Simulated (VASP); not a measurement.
A run of VASP 6.6.1:

INCAR

```
SYSTEM = Ti2BiO3
PREC = Accurate
ENCUT = 520
EDIFF = 1E-7
ISMEAR = 0
SIGMA = 0.1
LREAL = .FALSE.
LASPH = .TRUE.
NELM = 60
ALGO = Normal
ISIF = 2
LWAVE = .FALSE.
LCHARG = .FALSE.
GGA = PE
NBANDS = 38
```

File KPOINTS:

```
Automatic mesh
0
G
  12 12 4
  0 0 0
```

File POSCAR:

```
Ti2BiO3
1.0
    3.1142772537      0.0000000000      0.0000000000
   -1.5571386269      2.6970432161      0.0000000000
    0.0000000000      0.0000000000     12.1836279452
Ti Bi O
2 1 3
Direct
    0.6666666667      0.3333333333      0.1035332638
    0.3333333333      0.6666666667      0.8964667362
    0.0000000000      0.0000000000      0.5000000000
    0.0000000000      0.0000000000      0.0000000000
    0.6666666667      0.3333333333      0.8273846467
    0.3333333333      0.6666666667      0.1726153533
```

Potentials or basis: VASP PAW PBE potentials, release 64 (Ti_sv, Bi_d, O).

Command:

```bash
$ cat potpaw_PBE.64/Ti_sv/POTCAR potpaw_PBE.64/Bi_d/POTCAR potpaw_PBE.64/O/POTCAR > POTCAR
$ mpirun -np 1 vasp_std > vasp.out
```

Hardware: 1 thread of Intel Xeon 8259CL, with other jobs on the host.

**Question.** How long does it take, and how much memory?

**Answer.** Wall time 7.8 min on 1 thread of Intel Xeon 8259CL, with other jobs on the host, peak memory 0.39 GiB. Counts: scf iterations 18, k points 69.
